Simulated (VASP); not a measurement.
# AlO2 (P1) in VASP: further runs

Runs on AlO2. Level: PBE. Tasks: single point.

Program: VASP 6.6.1. These are calculated values, not measurements. Logs are shortened: lines on timing, memory, paths and dates and some standing lists are left out, and cuts for length are marked.

## 1. The cell of the first run

The typed cell holds 24 atoms: a = 5.156 Å, b = 10.229 Å, c = 9.674 Å, α = 29.86°, β = 81.04°, γ = 69.10°.

## 2. Single point, PBE

The input, INCAR:

```
PREC = Accurate
ENCUT = 520
EDIFF = 1E-7
ISMEAR = -1
SIGMA = 0.24
LREAL = Auto
LASPH = True
NELM = 100
ALGO = Normal
ISIF = 2
LWAVE = False
LCHARG = False
GGA = PE
NBANDS = 78
LUSENCCL = False
```

The input, KPOINTS:

```
regular mesh
0
Gamma
  4 4 4
```

The input, POSCAR:

```
AlO2
1.0
    0.0000000000      2.7870340000      4.3375670000
    9.2639440000      0.0000000000      4.3375670000
    9.2639440000      2.7870340000      0.0000000000
Al O
8 16
Direct
    0.6194200504      0.4364483661      0.7139687780
    0.9419836388      0.0350617878      0.8333804221
    0.4396202224      0.0194850779      0.3523328001
    0.0003303517      0.4745441575      0.1890824793
    0.0802901769      0.8926515667      0.2586723187
    0.4552713407      0.5321024566      0.3443600954
    0.9976199191      0.5282124196      0.8392073316
    0.4929347492      0.9999528534      0.6542346071
    0.8471073701      0.3882164877      0.4174986591
    0.7038071540      0.0853679757      0.1730748646
    0.3558720996      0.3626874063      0.3690203847
    0.1370086488      0.1200709537      0.1797797363
   -0.0057897086      0.7202685858      0.2387613910
    0.4544039699      0.7762628994      0.2633483073
    0.0915701914      0.0798392647      0.4494709298
    0.2668221068      0.4240260115      1.0564125577
    0.3176975926      0.9291534647      0.8602571794
    0.1883350932      0.5674111581      0.6436604978
    0.8940708555      0.8368534161      0.8843789230
    0.6495238344      0.6241394889      0.6678264384
    0.5738634082      0.2209831037      0.7395041359
    1.0053878433      0.1872623221      0.8733118783
    0.7349326585      0.5813351940     -0.0541731127
    0.7269593154      0.8808544659      0.6032002736
```

Potentials or basis: VASP PAW PBE potentials, release 64 (Al, O).

Launch:

```
$ cat potpaw_PBE.64/Al/POTCAR potpaw_PBE.64/O/POTCAR > POTCAR
$ mpirun -np 1 vasp_std > vasp.out
```

OUTCAR:

```text
PREC = Accurate
   ENCUT = 520
   EDIFF = 1E-7
   ISMEAR = -1
   LREAL = Auto
   LASPH = True
   NELM = 100
   ISIF = 2
   GGA = PE

 ion  position               nearest neighbor table
   1  0.619  0.436  0.714-  20 1.62  22 1.83  18 1.99  21 2.09  14 2.14  10 2.15   5 2.79   5 2.83
                             2 2.91   6 2.96   3 3.09   7 3.19   7 3.35
   2  0.942  0.035  0.833-  19 1.73  21 1.73  17 1.78   9 1.90  13 1.90  22 2.03   6 2.72   6 2.86
                             1 2.91   5 3.06   4 3.11   8 3.17   4 3.31
   3  0.440  0.019  0.352-  12 1.72  10 1.79  20 1.83  16 1.93  24 1.94  15 2.04   7 2.68   8 2.80
                             7 2.93   1 3.09   4 3.18   5 3.20
   4  0.000  0.475  0.189-  19 1.68   9 1.69  11 1.93  16 1.97  23 2.02  15 2.06   8 2.67   8 2.91
                             7 2.92   6 3.09   2 3.11   3 3.18   2 3.31
   5  0.080  0.893  0.259-  18 1.76  22 1.81  10 1.81  12 1.85  14 1.85  13 2.13   1 2.79   1 2.83
                             6 2.85   2 3.06   7 3.11   3 3.20
   6  0.455  0.532  0.344-  11 1.79   9 1.81  21 1.83  14 1.86  13 2.12  17 2.22   2 2.72   5 2.85
                             2 2.86   1 2.96   4 3.09   8 3.13
   7  0.998  0.528  0.839-  18 1.76  23 1.79  24 1.81  16 1.86  12 1.88  20 1.94   3 2.68   4 2.92
                             3 2.93   5 3.11   1 3.19   8 3.28   1 3.35
   8  0.493  1.000  0.654-  17 1.65  11 1.69  24 1.73  23 2.05  19 2.13  15 2.48   4 2.67   3 2.80
                             4 2.91   6 3.13   2 3.17   7 3.28
   9  0.847  0.388  0.417-   4 1.69   6 1.81   2 1.90
  10  0.704  0.085  0.173-   3 1.79   5 1.81   1 2.15
  11  0.356  0.363  0.369-   8 1.69   6 1.79   4 1.93
  12  0.137  0.120  0.180-   3 1.72   5 1.85   7 1.88
  13  0.994  0.720  0.239-   2 1.90   6 2.12   5 2.13
  14  0.454  0.776  0.263-   5 1.85   6 1.86   1 2.14
  15  0.092  0.080  0.449-   3 2.04   4 2.06   8 2.48
  16  0.267  0.424  0.056-   7 1.86   3 1.93   4 1.97
  17  0.318  0.929  0.860-   8 1.65   2 1.78   6 2.22
  18  0.188  0.567  0.644-   5 1.76   7 1.76   1 1.99
  19  0.894  0.837  0.884-   4 1.68   2 1.73   8 2.13
  20  0.650  0.624  0.668-   1 1.62   3 1.83   7 1.94
  21  0.574  0.221  0.740-   2 1.73   6 1.83   1 2.09
  22  0.005  0.187  0.873-   5 1.81   1 1.83   2 2.03
  23  0.735  0.581  0.946-  24 1.65   7 1.79   4 2.02   8 2.05
  24  0.727  0.881  0.603-  23 1.65   8 1.73   7 1.81   3 1.94

  LATTYP: Found a face centered orthorhombic cell.
 ALAT       =     5.5740680000
 B/A-ratio  =     1.5563380282
 C/A-ratio  =     3.3239436620

  Lattice vectors:

 A1 = (   9.2639440000,   0.0000000000,  -4.3375670000)
 A2 = (   9.2639440000,  -2.7870340000,   0.0000000000)
 A3 = (   0.0000000000,  -2.7870340000,  -4.3375670000)

Analysis of symmetry for initial positions (statically):
=====================================================================
 Subroutine PRICEL returns:
 Original cell was already a primitive cell.

 Routine SETGRP: Setting up the symmetry group for a
 face centered orthorhombic supercell.

 Subroutine GETGRP returns: Found  1 space group operations
 (whereof  1 operations were pure point group operations)
 out of a pool of  8 trial point group operations.

The static configuration has the point symmetry C_1 .

Analysis of symmetry for dynamics (positions and initial velocities):
=====================================================================
 Subroutine PRICEL returns:
 Original cell was already a primitive cell.

 Routine SETGRP: Setting up the symmetry group for a
 face centered orthorhombic supercell.

 Subroutine GETGRP returns: Found  1 space group operations
 (whereof  1 operations were pure point group operations)
 out of a pool of  8 trial point group operations.

The dynamic configuration has the point symmetry C_1 .

 Subroutine INISYM returns: Found  1 space group operations
 (whereof  1 operations are pure point group operations),
 and found     1 'primitive' translations

----------------------------------------------------------------------------------------

                                     Primitive cell

  volume of cell :     223.9827

  direct lattice vectors                    reciprocal lattice vectors
     0.000000000  2.787034000  4.337567000    -0.053972692  0.179402189  0.115271995
     9.263944000  0.000000000  4.337567000     0.053972692 -0.179402189  0.115271995
     9.263944000  2.787034000  0.000000000     0.053972692  0.179402189 -0.115271995

  length of vectors
[... 61 lines left out ...]
 generate k-points for:    4    4    4

 Generating k-lattice:

  Cartesian coordinates                     Fractional coordinates (reciprocal lattice)
    -0.013493173  0.044850547  0.028817999     0.250000000  0.000000000  0.000000000
     0.013493173 -0.044850547  0.028817999     0.000000000  0.250000000  0.000000000
     0.013493173  0.044850547 -0.028817999     0.000000000  0.000000000  0.250000000

  Length of vectors
     0.054991948  0.054991948  0.054991948

  Shift w.r.t. Gamma in fractional coordinates (k-lattice)
     0.000000000  0.000000000  0.000000000

 Subroutine IBZKPT returns following result:
 ===========================================

 Found     36 irreducible k-points:

 Following reciprocal coordinates:
            Coordinates               Weight
  0.000000  0.000000  0.000000      1.000000
  0.250000  0.000000  0.000000      2.000000
  0.000000  0.000000  0.250000      2.000000
  0.000000  0.250000  0.000000      2.000000
 -0.250000 -0.250000 -0.250000      2.000000
  0.500000  0.000000  0.000000      1.000000
[... 16 lines left out ...]
 -0.250000  0.000000  0.250000      2.000000
 -0.250000  0.500000 -0.250000      2.000000
 [... further k-points ...]
   k-points           NKPTS =     36   k-points in BZ     NKDIM =     36   number of bands    NBANDS=     78
   number of dos      NEDOS =    301   number of ions     NIONS =     24
   total plane-waves  NPLWV = 230400
   dimension x,y,z NGX =    40 NGY =   80 NGZ =   72
   dimension x,y,z NGXF=    80 NGYF=  160 NGZF=  144
   ions per type =               8  16
   NGX,Y,Z   is equivalent  to a cutoff of  12.90, 13.00, 12.37 a.u.
   NGXF,Y,Z  is equivalent  to a cutoff of  25.80, 26.00, 24.75 a.u.
 SYSTEM =  unknown system
   PREC   = accura    normal or accurate (medium, high low for compatibility)
   ISTART =      0    job   : 0-new  1-cont  2-samecut
   ICHARG =      2    charge: 1-file 2-atom 10-const
   ISPIN  =      1    spin polarized calculation?
   LNONCOLLINEAR =      F non collinear calculations
   LSORBIT =      F    spin-orbit coupling
   LASPH  =      T    aspherical Exc in radial PAW
   ENCUT  =  520.0 eV  38.22 Ry    6.18 a.u.   9.59 19.02 17.99*2*pi/ulx,y,z
   NELM   =    100;   NELMIN=  2; NELMDL= -5     # of ELM steps
   EDIFF  = 0.1E-06   stopping-criterion for ELM
   LREAL  =      T    real-space projection
   EDIFFG = 0.1E-05   stopping-criterion for IOM
   NSW    =      0    number of steps for IOM
   IBRION =     -1    ionic relax: 0-MD 1-quasi-New 2-CG
   NFREE  =      0    steps in history (QN), initial steepest desc. (CG)
   ISIF   =      2    stress and relaxation
   ISYM   =      2    0-nonsym 1-usesym 2-fastsym
   POTIM  = 0.5000    time-step for ionic-motion
   TEBEG  =    0.0;   TEEND  =   0.0 temperature during run
   PSTRESS=    0.0 pullay stress
   NELECT =     120.0000    total number of electrons
   NUPDOWN=      -1.0000    fix difference up-down
   EMIN   =  10.00;   EMAX   =-10.00  energy-range for DOS
   EFERMI =   0.00;   METHOD = LEGACY
   ISMEAR =    -1;   SIGMA  =   0.24  broadening in eV -4-tet -1-fermi 0-gaus
   EFERMI_NEDOS =   21; number of points for ismear=-14 and -15
   IALGO  =     38    algorithm
   IMIX   =      4    mixing-type and parameters
     AMIX     =   0.40;   BMIX     =  1.00
     AMIX_MAG =   1.60;   BMIX_MAG =  1.00
  volume/ion in A,a.u.               =       9.33        62.98
  Fermi-wavevector in a.u.,A,eV,Ry     =   1.329629  2.512634 24.053918  1.767913
  Thomas-Fermi vector in A             =   2.458777
   LORBIT       =      0    0 simple, 1 ext, 2 COOP (PROOUT), +10 PAW based schemes
   GGA     = PE    functional components
   LHFCALC =     F    Hartree Fock is set to
   AEXX    =    0.0000 exact exchange contribution
   IVDW    =     0    specifies the selected vdW correction
   LEPSILON=     F    determine dielectric tensor
   LRPA    =     F    only Hartree local field effects (RPA)
 non-spin polarized calculation
  energy-cutoff  :      520.00
  volume of cell :      223.98
 maximum number of plane-waves:      6066
 NGX is ok and might be reduce to    40
   NGX = 19   NGY = 37   NGZ = 35

 number of electron     120.0000005 magnetization

 Free energy of the ion-electron system (eV)
  ---------------------------------------------------
  ext. energy  EPLUGINS =         0.00000000
  ---------------------------------------------------
  free energy    TOTEN  =      -154.58263499 eV

  energy without entropy =     -152.16123414  energy(sigma->0) =     -153.37193457

 E-fermi :   4.2244     XC(G=0): -10.9889

 val. band max:        4.2231279160   @ k =   0.0000   0.5000   0.0000
 cond. band min:       4.2300278693   @ k =  -0.2500   0.2500  -0.2500
 fundamental gap:      0.0068999533
 Fermi energy:         4.2243964210

 k-point     1 :       0.0000    0.0000    0.0000
  band No.  band energies     occupation
      1     -17.8434      2.00000
      2     -14.7732      2.00000
      3     -14.3640      2.00000
      4     -13.7303      2.00000
      5     -13.2179      2.00000
      6     -12.9569      2.00000
[... 1789 lines left out ...]
     71      14.3262      0.00000
     72      14.3995      0.00000

 [... further k-points ...]

 [bands above 72 left out]

------------------------ aborting loop because EDIFF is reached ----------------------------------------

  FORCE on cell =-STRESS in cart. coord.  units (eV):
  Direction    XX          YY          ZZ          XY          YZ          ZX
  --------------------------------------------------------------------------------------
  -------------------------------------------------------------------------------------
  Total       35.3263427     29.6421027     17.4467832     -6.4796341     -1.1471420     -1.5751046
  in kB      252.6939710    212.0338555    124.7991326    -46.3496742     -8.2056577    -11.2669305
  external PRESSURE =     196.5089864 kB  Pullay stress =       0.0000000 kB

 VOLUME and BASIS-vectors are now :
 -----------------------------------------------------------------------------
  energy-cutoff  :      520.00
  volume of cell :      223.98
      direct lattice vectors                 reciprocal lattice vectors
     0.000000000  2.787034000  4.337567000    -0.053972692  0.179402189  0.115271995
     9.263944000  0.000000000  4.337567000     0.053972692 -0.179402189  0.115271995
     9.263944000  2.787034000  0.000000000     0.053972692  0.179402189 -0.115271995

 POSITION                                       TOTAL-FORCE (eV/Angst)
 -----------------------------------------------------------------------------------
     10.65740      3.71620      4.57990        -3.198351     -0.495526     -4.045724
      8.04520      4.94800      4.23800         0.561060      0.918905      1.357031
      3.44450      2.20720      1.99140         0.119212      0.702310      0.593019
      6.14780      0.52790      2.05980        -2.693993      1.779991      0.953923
     10.66580      0.94470      4.22020        -0.155458     -0.831163     -0.092494
      8.11950      2.22860      4.28280         0.104498     -1.661539      0.202711
[... 16 lines left out ...]
     14.14754      4.68433      5.70940         1.721202     -1.036151     -1.094513
     13.74820      3.70720      6.97400         0.358623     -0.630841      1.025788
 -----------------------------------------------------------------------------------
    total drift:                               -0.007035      0.009425      0.002849

  FREE ENERGIE OF THE ION-ELECTRON SYSTEM (eV)
  ---------------------------------------------------
  free  energy   TOTEN  =      -154.5826349877 eV

  energy  without entropy=     -152.1612341445  energy(sigma->0) =     -153.37193457
```

It took 8.5 min on 1 × NVIDIA H100 80GB with 1 thread of AMD EPYC 7R13 (Zen 3), shared host; peak memory 1.7 GiB.

What came out:

- Free energy: -154.5826 eV
- Pressure: 19.7 GPa
- Largest force: 5.181 eV/Å
- Band gap on the k mesh: zero (bands 60 and 61 overlap by 0.23 eV)

Forces on the atoms (eV/Å):
```
Al  -3.198 -0.496 -4.046
Al   0.561  0.919  1.357
Al   0.119  0.702  0.593
Al  -2.694  1.780  0.954
Al  -0.155 -0.831 -0.092
Al   0.104 -1.662  0.203
Al  -2.625  1.077 -0.784
Al   0.895  2.346  0.876
O    0.565 -0.584 -1.291
O   -0.905 -1.153 -0.412
O   -0.867 -0.999  0.794
O   -0.595 -0.931  0.209
O    0.895  1.129  1.946
O    0.259  1.819 -1.345
O    1.135  1.100  1.732
O   -0.014  0.419 -0.562
O    1.610  2.202 -2.671
O    0.171  1.432  1.044
O   -0.809 -3.052 -0.088
O    2.267 -0.480  2.149
O    2.384 -1.540 -0.096
O   -1.183 -1.534 -0.402
O    1.721 -1.036 -1.095
O    0.359 -0.631  1.026
```

Caveat: the stress differs along the axes, from 12 to 25 GPa; the atoms stand as in a frame of molecular dynamics; forces of over 1 eV/Å act on the atoms, so gaps and moduli don't describe the material at rest.

## 3. Single point, PBE

This run uses another cell than the first one, of 9.44 Å³/atom.

The input, INCAR:

```
SYSTEM = AlO2
PREC = Accurate ; ENCUT = 520
EDIFF = 1E-6 ; ISMEAR = -1
SIGMA = 0.24 ; LREAL = Auto
LASPH = .TRUE. ; NELM = 60
ALGO = Normal ; ISIF = 2
LWAVE = .FALSE. ; LCHARG = .FALSE.
GGA = PE ; NBANDS = 78
LUSENCCL = .FALSE.
```

The input, KPOINTS:

```
Automatic mesh
0
G
  4 4 4
  0 0 0
```

The input, POSCAR:

```
AlO2
1.0
    0.0000000000      2.7978010000      4.3543240000
    9.2997320000      0.0000000000      4.3543240000
    9.2997320000      2.7978010000      0.0000000000
Al O
8 16
Direct
    0.6348454005      0.4471595215      0.7001316047
    0.9533622475      0.0483546666      0.8409397776
    0.4291601178      0.0266167146      0.3595664571
    0.0434514860      0.4743556409      0.1783298344
    0.0298895783      0.8943411404      0.2467562589
    0.4290796494      0.5706162850      0.3101080197
    0.9689684189      0.4942667469      0.8835579044
    0.5048518722      0.9903515164      0.6973422795
    0.8212870125      0.3529021383      0.4289806084
    0.6165257068      0.1316730951      0.1067208715
    0.2969421630      0.3636885113      0.3865589152
    0.1007699909      0.1360980052      0.1431358480
    0.0166870054      0.7744576131      0.1925487479
    0.4975632424      0.6807597304      0.3643994204
    0.1453745633      0.0592496217      0.4774002516
    0.2420190666      0.4804122453      1.0036735326
    0.3600164426      0.8445333337      0.9497979438
    0.2055639957      0.6157115915      0.6266252844
    0.8735137074      0.8551357913      0.8720000014
    0.6369447284      0.6101374823      0.6991045475
    0.5248468424      0.3143190075      0.6709136853
    1.0203850828      0.2242398004      0.8407908908
    0.7491853210      0.5159019807      0.0220274994
    0.6561462619      0.9267860141      0.5724614911
```

Potentials or basis: VASP PAW PBE potentials, release 64 (Al, O).

Launch:

```
$ cat potpaw_PBE.64/Al/POTCAR potpaw_PBE.64/O/POTCAR > POTCAR
$ mpirun -np 1 vasp_std > vasp.out
```

Wall time 8.8 min (1 × NVIDIA H100 80GB with 1 thread of AMD EPYC 7R13 (Zen 3), shared host); peak memory 1.7 GiB.

It converged, with:

- Free energy: -154.1529 eV
- Pressure: 21.3 GPa
- Largest force: 5.350 eV/Å
- Band gap on the k mesh: zero (bands 60 and 61 overlap by 0.39 eV)

Forces on the atoms (eV/Å):
```
Al   2.150  1.615 -3.211
Al  -3.725 -3.123  2.235
Al  -2.702 -1.240 -0.635
Al  -0.303 -1.014 -2.130
Al   2.944  0.253  1.037
Al  -3.583 -0.409 -1.688
Al  -1.632 -2.169  2.526
Al  -1.939  1.615  2.239
O    0.520  0.455  0.720
O   -0.697  1.877 -0.062
O    0.884  1.868  1.686
O    0.558  2.593  0.081
O    1.758  2.653 -2.802
O   -0.527 -2.322  2.471
O    0.365 -0.796  0.613
O   -0.855  1.143 -1.092
O    1.159 -1.916 -0.932
O    0.082 -1.583 -2.155
O    1.360 -1.654 -0.217
O    0.791 -1.314  2.555
O    0.955  2.074 -1.712
O   -1.271 -0.822 -0.643
O    2.091  0.436 -0.667
O    1.618  1.778  1.784
```

Stress tensor (GPa, compression positive):
```
28.32  5.30  0.00
 5.30 23.42 -4.08
 0.00 -4.08 12.06
```

Levels at points of the mesh, in eV from the Fermi level:
```csv
k point,band 58,band 59,band 60,band 61,band 62,band 63,band 64,band 65
"(0.00, 0.00, 0.00)",-0.17,-0.12,0.00,0.11,0.41,0.44,0.53,6.45
"(0.50, 0.00, 0.00)",-0.26,-0.16,-0.12,0.08,0.16,0.42,0.55,8.22
"(0.00, 0.00, 0.50)",-0.28,-0.08,-0.05,-0.03,0.08,0.33,0.52,8.15
"(0.00, 0.50, 0.00)",-0.24,-0.17,-0.04,0.01,0.06,0.34,0.53,8.10
"(0.50, 0.50, 0.50)",-0.24,-0.14,-0.11,0.04,0.13,0.43,0.54,8.18
"(0.50, 0.50, 0.00)",-0.59,-0.52,-0.43,-0.27,-0.13,0.22,0.34,8.14
"(0.50, 0.00, 0.50)",-0.57,-0.51,-0.42,-0.36,-0.10,0.26,0.33,8.22
"(0.00, 0.50, 0.50)",-0.20,-0.12,0.03,0.23,0.30,0.44,0.50,6.97
```

Caveat: the stress differs along the axes, from 12 to 28 GPa; the atoms stand as in a frame of molecular dynamics; forces of over 1 eV/Å act on the atoms, so gaps and moduli don't describe the material at rest.
